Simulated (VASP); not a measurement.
# Co (R-3m) in VASP: single point with PBE

Aim: the single point of Co with PBE.

Everything below comes from runs of VASP 6.6.1. Logs are shortened: lines on timing, memory, paths and dates and some standing lists are left out, and cuts for length are marked.

## (1) The cell of the first run

The typed cell holds 3 atoms: a = 2.488 Å, b = 2.488 Å, c = 6.100 Å, α = 90.00°, β = 90.00°, γ = 120.00°.

This isn't the form of Co at room conditions, which is hcp.

## (2) Single point, PBE, collinear spin, ferromagnetic start

Contents of INCAR:

```
SYSTEM = Co
ALGO = Normal ; EDIFF = 1E-6
ENCUT = 520 ; GGA = PE
ISIF = 2 ; ISMEAR = 0
ISPIN = 2 ; LASPH = .TRUE.
LCHARG = .FALSE. ; LMAXMIX = 4
LORBIT = 11 ; LREAL = .FALSE.
LWAVE = .FALSE. ; MAGMOM = 1.84 1.84 1.84
NBANDS = 24 ; NELM = 150
PREC = Accurate ; SIGMA = 0.1
```

Contents of KPOINTS:

```
k-points
0
G
  18 18 7
  0 0 0
```

Contents of POSCAR:

```
Co
1.0
    2.4884022527      0.0000000000      0.0000000000
   -1.2442011263      2.1550195657      0.0000000000
    0.0000000000      0.0000000000      6.1000971106
Co
3
Direct
    0.0000000000      0.0000000000      0.0000000000
    0.3333333333      0.6666666667      0.3333333333
    0.6666666667      0.3333333333      0.6666666667
```

Potentials or basis: VASP PAW PBE potentials, release 64 (Co).

Run with:

```
$ cat potpaw_PBE.64/Co/POTCAR > POTCAR
$ mpirun -np 1 vasp_std > vasp.out
```

OUTCAR:

```text
SYSTEM = Co
   EDIFF = 1E-6
   ENCUT = 520
   GGA = PE
   ISIF = 2
   ISMEAR = 0
   ISPIN = 2
   LASPH = .TRUE.
   LORBIT = 11
   LREAL = .FALSE.
   NELM = 150
   PREC = Accurate

 ion  position               nearest neighbor table
   1  0.000  0.000  0.000-   2 2.49   3 2.49   2 2.49   3 2.49   3 2.49   2 2.49
   2  0.333  0.667  0.333-   1 2.49   1 2.49   1 2.49   3 2.49   3 2.49   3 2.49
   3  0.667  0.333  0.667-   1 2.49   1 2.49   1 2.49   2 2.49   2 2.49   2 2.49

  LATTYP: Found a hexagonal cell.
 ALAT       =     2.4884022527
 C/A-ratio  =     2.4514111832

  Lattice vectors:

 A1 = (   2.4884022527,   0.0000000000,   0.0000000000)
 A2 = (  -1.2442011263,   2.1550195657,   0.0000000000)
 A3 = (   0.0000000000,   0.0000000000,   6.1000971106)

Analysis of symmetry for initial positions (statically):
=====================================================================
 Subroutine PRICEL returns following result:

  LATTYP: Found a trigonal (rhomboedric) cell.
 ALAT       =     2.4897037321
 COS(alpha) =     0.5005226081

  Lattice vectors:

 A1 = (   1.2442011262,  -0.7183398552,   2.0333657033)
 A2 = (  -0.0000000001,   1.4366797105,   2.0333657033)
 A3 = (  -1.2442011261,  -0.7183398554,   2.0333657039)

   3 primitive cells build up your supercell.

 Routine SETGRP: Setting up the symmetry group for a
 hexagonal supercell.

 Subroutine GETGRP returns: Found 12 space group operations
 (whereof 12 operations were pure point group operations)
 out of a pool of 24 trial point group operations.

The static configuration has the point symmetry D_3d.

Analysis of symmetry for dynamics (positions and initial velocities):
=====================================================================
 Subroutine PRICEL returns following result:

  LATTYP: Found a trigonal (rhomboedric) cell.
 ALAT       =     2.4897037321
 COS(alpha) =     0.5005226081

  Lattice vectors:

 A1 = (   1.2442011262,  -0.7183398552,   2.0333657033)
 A2 = (  -0.0000000001,   1.4366797105,   2.0333657033)
 A3 = (  -1.2442011261,  -0.7183398554,   2.0333657039)

   3 primitive cells build up your supercell.

 Routine SETGRP: Setting up the symmetry group for a
 hexagonal supercell.

 Subroutine GETGRP returns: Found 12 space group operations
 (whereof 12 operations were pure point group operations)
 out of a pool of 24 trial point group operations.

The dynamic configuration has the point symmetry D_3d.

Analysis of structural, dynamic, and magnetic symmetry:
=====================================================================
 Subroutine PRICEL returns following result:

  LATTYP: Found a trigonal (rhomboedric) cell.
 ALAT       =     2.4897037321
 COS(alpha) =     0.5005226081

  Lattice vectors:

 A1 = (   1.2442011262,  -0.7183398552,   2.0333657033)
 A2 = (  -0.0000000001,   1.4366797105,   2.0333657033)
 A3 = (  -1.2442011261,  -0.7183398554,   2.0333657039)

   3 primitive cells build up your supercell.

 Routine SETGRP: Setting up the symmetry group for a
 hexagonal supercell.

 Subroutine GETGRP returns: Found 12 space group operations
 (whereof 12 operations were pure point group operations)
 out of a pool of 24 trial point group operations.

The overall configuration has the point symmetry D_3d.

 Subroutine INISYM returns: Found 12 space group operations
 (whereof 12 operations are pure point group operations),
 and found     3 'primitive' translations

----------------------------------------------------------------------------------------

                                     Primitive cell

  volume of cell :      10.9040

  direct lattice vectors                    reciprocal lattice vectors
     1.244201126 -0.718339855  2.033365703     0.401864288 -0.232016455  0.163931816
    -0.000000000  1.436679711  2.033365703    -0.000000000  0.464032910  0.163931816
    -1.244201126 -0.718339855  2.033365704    -0.401864288 -0.232016455  0.163931816

  length of vectors
     2.489703732  2.489703732  2.489703733     0.492138377  0.492138377  0.492138377

  position of ions in fractional coordinates (direct lattice)
     0.000000000  0.000000000  0.000000000

  ion indices of the primitive-cell ions
   primitive index   ion index
                 1           1

----------------------------------------------------------------------------------------

 KPOINTS: k-points

Automatic generation of k-mesh.
 Grid dimensions read from file:
 generate k-points for:   18   18    7

 Generating k-lattice:

  Cartesian coordinates                     Fractional coordinates (reciprocal lattice)
     0.022325794  0.012889803  0.000000000     0.055555556 -0.000000000  0.000000000
     0.000000000  0.025779606  0.000000000     0.000000000  0.055555556  0.000000000
     0.000000000  0.000000000  0.023418831     0.000000000  0.000000000  0.142857143

  Length of vectors
     0.025779606  0.025779606  0.023418831

  Shift w.r.t. Gamma in fractional coordinates (k-lattice)
     0.000000000  0.000000000  0.000000000

 Subroutine IBZKPT returns following result:
 ===========================================

 Found    229 irreducible k-points:

 Following reciprocal coordinates:
            Coordinates               Weight
  0.000000  0.000000  0.000000      1.000000
  0.055556  0.000000  0.000000      6.000000
  0.111111  0.000000  0.000000      6.000000
  0.166667  0.000000  0.000000      6.000000
  0.222222 -0.000000  0.000000      6.000000
  0.277778 -0.000000  0.000000      6.000000
[... 16 lines left out ...]
  0.333333  0.111111  0.000000     12.000000
  0.388889  0.111111  0.000000     12.000000
 [... further k-points ...]
   k-points           NKPTS =    229   k-points in BZ     NKDIM =    229   number of bands    NBANDS=     24
   number of dos      NEDOS =    301   number of ions     NIONS =      3
   total plane-waves  NPLWV =  19200
   dimension x,y,z NGX =    20 NGY =   20 NGZ =   48
   dimension x,y,z NGXF=    40 NGYF=   40 NGZF=   96
   ions per type =               3
   NGX,Y,Z   is equivalent  to a cutoff of  13.36, 13.36, 13.08 a.u.
   NGXF,Y,Z  is equivalent  to a cutoff of  26.72, 26.72, 26.16 a.u.
 SYSTEM =  Co
   PREC   = accura    normal or accurate (medium, high low for compatibility)
   ISTART =      0    job   : 0-new  1-cont  2-samecut
   ICHARG =      2    charge: 1-file 2-atom 10-const
   ISPIN  =      2    spin polarized calculation?
   LNONCOLLINEAR =      F non collinear calculations
   LSORBIT =      F    spin-orbit coupling
   LASPH  =      T    aspherical Exc in radial PAW
   ENCUT  =  520.0 eV  38.22 Ry    6.18 a.u.   4.63  4.63 11.34*2*pi/ulx,y,z
   NELM   =    150;   NELMIN=  2; NELMDL= -5     # of ELM steps
   EDIFF  = 0.1E-05   stopping-criterion for ELM
   LREAL  =      F    real-space projection
   EDIFFG = 0.1E-04   stopping-criterion for IOM
   NSW    =      0    number of steps for IOM
   IBRION =     -1    ionic relax: 0-MD 1-quasi-New 2-CG
   NFREE  =      0    steps in history (QN), initial steepest desc. (CG)
   ISIF   =      2    stress and relaxation
   ISYM   =      2    0-nonsym 1-usesym 2-fastsym
   POTIM  = 0.5000    time-step for ionic-motion
   TEBEG  =    0.0;   TEEND  =   0.0 temperature during run
   PSTRESS=    0.0 pullay stress
   NELECT =      27.0000    total number of electrons
   NUPDOWN=      -1.0000    fix difference up-down
   EMIN   =  10.00;   EMAX   =-10.00  energy-range for DOS
   EFERMI =   0.00;   METHOD = LEGACY
   ISMEAR =     0;   SIGMA  =   0.10  broadening in eV -4-tet -1-fermi 0-gaus
   EFERMI_NEDOS =   21; number of points for ismear=-14 and -15
   IALGO  =     38    algorithm
   IMIX   =      4    mixing-type and parameters
     AMIX     =   0.40;   BMIX     =  1.00
     AMIX_MAG =   1.60;   BMIX_MAG =  1.00
  volume/ion in A,a.u.               =      10.90        73.58
  Fermi-wavevector in a.u.,A,eV,Ry     =   1.535654  2.901964 32.085690  2.358232
  Thomas-Fermi vector in A             =   2.642412
   LORBIT       =     11    0 simple, 1 ext, 2 COOP (PROOUT), +10 PAW based schemes
   GGA     = PE    functional components
   LHFCALC =     F    Hartree Fock is set to
   AEXX    =    0.0000 exact exchange contribution
   IVDW    =     0    specifies the selected vdW correction
   LEPSILON=     F    determine dielectric tensor
   LRPA    =     F    only Hartree local field effects (RPA)
 spin polarized calculation
 Gauss-broadening in eV      SIGMA  =   0.10
  energy-cutoff  :      520.00
  volume of cell :       32.71
 maximum number of plane-waves:       893
 NGX is ok and might be reduce to    20

 number of electron      27.0000004 magnetization       4.9106621

 Free energy of the ion-electron system (eV)
  ---------------------------------------------------
  ext. energy  EPLUGINS =         0.00000000
  ---------------------------------------------------
  free energy    TOTEN  =       -21.06690993 eV

  energy without entropy =      -21.04935813  energy(sigma->0) =      -21.05813403

 E-fermi :  10.2913     XC(G=0): -13.3755

 val. band max:       10.2908100473   @ k =   0.2222  -0.0000   0.4286
 cond. band min:      10.2914591090   @ k =   0.2222   0.0556   0.1429
 fundamental gap:      0.0006490616
 Fermi energy:        10.2912882030

 spin component 1

 k-point     1 :       0.0000    0.0000    0.0000
  band No.  band energies     occupation
      1       1.2951      1.00000
      2       4.5633      1.00000
      3       4.5633      1.00000
      4       7.5672      1.00000
      5       7.5720      1.00000
      6       7.5720      1.00000
[... 16 lines left out ...]
     23      33.2773      0.00000
     24      35.4023      0.00000

 k-point     2 :       0.0556    0.0000    0.0000
  band No.  band energies     occupation
      1       1.4041      1.00000
      2       4.6466      1.00000
      3       4.6495      1.00000
      4       7.5311      1.00000
      5       7.5379      1.00000
      6       7.5789      1.00000
[... 16 lines left out ...]
     23      33.0638      0.00000
     24      33.6046      0.00000
[... 565 lines left out ...]
     23      24.7496      0.00000
     24      25.4568      0.00000

 k-point    24 :       0.3889    0.1111    0.0000
  band No.  band energies     occupation
      1       5.2200      1.00000
      2       5.6366      1.00000
      3       5.8034      1.00000
      4       5.9317      1.00000
      5       6.6974      1.00000
      6       6.9895      1.00000
[... 16 lines left out ...]
     23      25.3354      0.00000
     24      26.5131      0.00000

 [... further k-points ...]

 spin component 2

 k-point     1 :       0.0000    0.0000    0.0000
  band No.  band energies     occupation
      1       1.3134      1.00000
      2       4.9070      1.00000
      3       4.9070      1.00000
      4       8.6512      1.00000
      5       8.6512      1.00000
      6       9.1407      1.00000
[... 16 lines left out ...]
     23      32.9631      0.00000
     24      35.7617      0.00000

 k-point     2 :       0.0556    0.0000    0.0000
  band No.  band energies     occupation
      1       1.4228      1.00000
      2       4.9950      1.00000
      3       4.9966      1.00000
      4       8.5654      1.00000
      5       8.5810      1.00000
      6       9.1039      1.00000
[... 16 lines left out ...]
     23      32.8065      0.00000
     24      33.9582      0.00000
[... 565 lines left out ...]
     23      25.0310      0.00000
     24      25.8256      0.00000

 k-point    24 :       0.3889    0.1111    0.0000
  band No.  band energies     occupation
      1       6.3848      1.00000
      2       6.4128      1.00000
      3       6.9694      1.00000
      4       7.0634      1.00000
      5       8.0362      1.00000
      6       8.2469      1.00000
[... 16 lines left out ...]
     23      25.5612      0.00000
     24      26.8215      0.00000

 [... further k-points ...]
[... 5 lines left out ...]
  --------------------------------------------------------------------------------------
  -------------------------------------------------------------------------------------
  Total       -0.1586580     -0.1586580     -0.1508670     -0.0000000      0.0000000     -0.0000000
  in kB       -7.7707689     -7.7707689     -7.3891821     -0.0000000      0.0000000     -0.0000000
  external PRESSURE =      -7.6435733 kB  Pullay stress =       0.0000000 kB

 VOLUME and BASIS-vectors are now :
 -----------------------------------------------------------------------------
  energy-cutoff  :      520.00
  volume of cell :       32.71
      direct lattice vectors                 reciprocal lattice vectors
     2.488402253  0.000000000  0.000000000     0.401864288  0.232016455  0.000000000
    -1.244201126  2.155019566  0.000000000     0.000000000  0.464032910  0.000000000
     0.000000000  0.000000000  6.100097111     0.000000000  0.000000000  0.163931816

 POSITION                                       TOTAL-FORCE (eV/Angst)
 -----------------------------------------------------------------------------------
      0.00000      0.00000      0.00000         0.000000      0.000000      0.000000
     -0.00000      1.43668      2.03337         0.000000      0.000000      0.000000
      1.24420      0.71834      4.06673        -0.000000     -0.000000     -0.000000
 -----------------------------------------------------------------------------------
    total drift:                               -0.000000      0.000000      0.000000

  FREE ENERGIE OF THE ION-ELECTRON SYSTEM (eV)
  ---------------------------------------------------
  free  energy   TOTEN  =       -21.0669099295 eV

  energy  without entropy=      -21.0493581273  energy(sigma->0) =      -21.05813403

 total charge

# of ion       s       p       d       tot
------------------------------------------
    1        0.488   0.519   7.254   8.262
    2        0.488   0.519   7.254   8.262
    3        0.488   0.519   7.254   8.262
--------------------------------------------------
tot          1.464   1.558  21.763  24.786

 magnetization (x)

# of ion       s       p       d       tot
------------------------------------------
    1       -0.013  -0.048   1.715   1.655
    2       -0.013  -0.048   1.715   1.655
    3       -0.013  -0.048   1.715   1.655
--------------------------------------------------
tot         -0.038  -0.143   5.146   4.965
```

Wall time 2.3 min (1 thread of Intel Xeon 6975P-C (Granite Rapids), shared host); peak memory 0.35 GiB.

Results:

```
Free energy                                           : -21.0669 eV
Pressure                                              : -0.8 GPa
Net moment                                            : 4.91 μB per cell
Site moments                                          : Co +1.66 μB
Valence electrons inside the program's atomic spheres : Co 8.26
```
